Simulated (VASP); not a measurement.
# SnSe2 in VASP: further runs, part 2 of 2

VASP 6.6.1.

## (5) Single point, r2SCAN (strain -3.0%)

POSCAR

```
SnSe2
1.0
    3.7201367107      0.0000000000      0.0000000000
   -1.8600683554      3.2217328970      0.0000000000
    0.0000000000      0.0000000000     30.0650267632
Sn Se
1 2
Direct
    0.0000000000      0.0000000000      0.2993511388
    0.3333333333      0.6666666667      0.3528865954
    0.6666666667      0.3333333333      0.2458156822
```

INCAR.step1

```
SYSTEM = SnSe2
PREC     = Accurate       ! precision mode
ENCUT    = 520            ! plane-wave cutoff, eV
ISMEAR   = 0              ! smearing method
SIGMA    = 0.01           ! smearing width, eV
LREAL    = .False.        ! projectors in reciprocal space
LASPH    = .True.         ! aspherical terms in the spheres
NELM     = 100            ! most SCF steps
LDIPOL   = .True.       
IDIPOL   = 3            
DIPOL    = 0.5 0.5 0.299
NBANDS   = 20             ! bands
GGA      = PE             ! functional
ALGO     = Normal         ! electronic algorithm
EDIFF    = 1E-4           ! SCF threshold, eV
LWAVE    = .True.         ! write WAVECAR
LCHARG   = .False.        ! write CHGCAR
```

INCAR.step2

```
SYSTEM = SnSe2
PREC     = Accurate       ! precision mode
ENCUT    = 520            ! plane-wave cutoff, eV
EDIFF    = 1E-6           ! SCF threshold, eV
ISMEAR   = 0              ! smearing method
SIGMA    = 0.01           ! smearing width, eV
LREAL    = .False.        ! projectors in reciprocal space
LASPH    = .True.         ! aspherical terms in the spheres
NELM     = 100            ! most SCF steps
ALGO     = Normal         ! electronic algorithm
ISIF     = 2              ! what is computed and relaxed
LWAVE    = .False.        ! write WAVECAR
LCHARG   = .False.        ! write CHGCAR
LDIPOL   = .True.       
IDIPOL   = 3            
DIPOL    = 0.5 0.5 0.299
METAGGA  = R2SCAN         ! meta-GGA
LMIXTAU  = .True.       
NBANDS   = 20             ! bands
ISTART   = 1
```

KPOINTS

```
regular mesh
0
Gamma
  12 12 1
  0 0 0
```

Potentials or basis: VASP PAW PBE potentials, release 64 (Sn_d, Se).

Command:

```
cat potpaw_PBE.64/Sn_d/POTCAR potpaw_PBE.64/Se/POTCAR > POTCAR
cp INCAR.step1 INCAR
mpirun -np 1 vasp_std > vasp.out
cp INCAR.step2 INCAR
mpirun -np 1 vasp_std > vasp.out
```

OUTCAR:

```text
SYSTEM = SnSe2
   PREC = Accurate
   ENCUT = 520
   EDIFF = 1E-6
   ISMEAR = 0
   LREAL = .False.
   LASPH = .True.
   NELM = 100
   ISIF = 2
   METAGGA = R2SCAN
   ISTART = 1

 ion  position               nearest neighbor table
   1  0.000  0.000  0.299-   3 2.68   2 2.68   3 2.68   2 2.68   3 2.68   2 2.68
   2  0.333  0.667  0.353-   1 2.68   1 2.68   1 2.68
   3  0.667  0.333  0.246-   1 2.68   1 2.68   1 2.68

  LATTYP: Found a hexagonal cell.
 ALAT       =     3.7201367107
 C/A-ratio  =     8.0816994377

[... 632 lines left out ...]
  Direction    XX          YY          ZZ          XY          YZ          ZX
  --------------------------------------------------------------------------------------
  -------------------------------------------------------------------------------------
  Total        2.2589492      2.2589492      0.0462347     -0.0000000     -0.0000000     -0.0000000
  in kB       10.0440073     10.0440073      0.2055742     -0.0000000     -0.0000000     -0.0000000
  external PRESSURE =       6.7645296 kB  Pullay stress =       0.0000000 kB

 VOLUME and BASIS-vectors are now :
 -----------------------------------------------------------------------------
  energy-cutoff  :      520.00
  volume of cell :      360.34
      direct lattice vectors                 reciprocal lattice vectors
     3.720136711  0.000000000  0.000000000     0.268807326  0.155195982  0.000000000
    -1.860068355  3.221732897  0.000000000     0.000000000  0.310391964  0.000000000
     0.000000000  0.000000000 30.065026763     0.000000000  0.000000000  0.033261238

 POSITION                                       TOTAL-FORCE (eV/Angst)
 -----------------------------------------------------------------------------------
      0.00000      0.00000      9.00000        -0.000000      0.000000      0.000000
     -0.00000      2.14782     10.60954         0.000000      0.000000      0.020263
      1.86007      1.07391      7.39046         0.000000      0.000000     -0.020263
 -----------------------------------------------------------------------------------
    total drift:                               -0.000000      0.000000      0.000189

  FREE ENERGIE OF THE ION-ELECTRON SYSTEM (eV)
  ---------------------------------------------------
  free  energy   TOTEN  =       -54.5178969566 eV

  energy  without entropy=      -54.5178969566  energy(sigma->0) =      -54.51789696

 vacuum level on the upper side and lower side of the slab         2.136         2.136
```

OUTCAR.step1:

```text
SYSTEM = SnSe2
   PREC = Accurate
   ENCUT = 520
   ISMEAR = 0
   LREAL = .False.
   LASPH = .True.
   NELM = 100
[... 663 lines left out ...]
     -0.00000      2.14782     10.60954         0.000000     -0.000000      0.363257
      1.86007      1.07391      7.39046        -0.000000      0.000000     -0.363257
 -----------------------------------------------------------------------------------
    total drift:                                0.000000      0.000000     -0.002629

  FREE ENERGIE OF THE ION-ELECTRON SYSTEM (eV)
  ---------------------------------------------------
  free  energy   TOTEN  =       -11.7531073824 eV

  energy  without entropy=      -11.7531073824  energy(sigma->0) =      -11.75310738

 vacuum level on the upper side and lower side of the slab         1.712         1.733
```

It took 6.4 min on 1 thread of Intel Xeon 6975P-C (Granite Rapids), shared host; peak memory 0.51 GiB.

What came out:

```yaml
Free_energy: -54.5179 eV
Largest_force: 0.020 eV/Å
Band_gap_on_the_k_mesh: 1.00 eV (least direct gap 1.45 eV)
```

Forces on the atoms (eV/Å):
```
Sn   0.000  0.000  0.000
Se   0.000  0.000  0.020
Se   0.000  0.000 -0.020
```

Caveat: the cell differs from its parent crystal (strain -3.0%); the PAW data sets were made with another functional, which shifts forces and pressure a little; spin-orbit coupling is left out, which moves the levels of the heavy elements.

## (6) Overview

| level | cell | smearing | gap on the mesh (eV) | largest force (eV/Å) |
| --- | --- | --- | --- | --- |
| PBE | a = 3.720, b = 3.720, c = 30.065 Å, angles 90.0, 90.0, 120.0°, 3 atoms, atomic positions A | fermi-dirac 0.02 eV | 0.71 | 0.36 |
| PBE | a = 3.835, b = 3.835, c = 30.065 Å, angles 90.0, 90.0, 120.0°, 3 atoms, atomic positions B | fermi-dirac 0.02 eV | 0.85 | 0.32 |
| PBE | a = 3.931, b = 3.931, c = 30.065 Å, angles 90.0, 90.0, 120.0°, 3 atoms, atomic positions C | fermi-dirac 0.02 eV | 0.92 | 0.29 |
| r2SCAN | a = 3.720, b = 3.720, c = 30.065 Å, angles 90.0, 90.0, 120.0°, 3 atoms, atomic positions A | gaussian 0.01 eV | 1.00 | 0.02 |

Alike in all rows: task single point; potentials or basis VASP PAW PBE potentials, release 64 (Sn_d, Se); no spin polarisation; k mesh 12 × 12 × 1; cutoff (eV) 520.

Caveats: spin-orbit coupling is left out, which moves the levels of the heavy elements; the PAW data sets were made with another functional, which shifts forces and pressure a little (at least some runs).

Absolute energies hang on the potentials; compare differences alone.
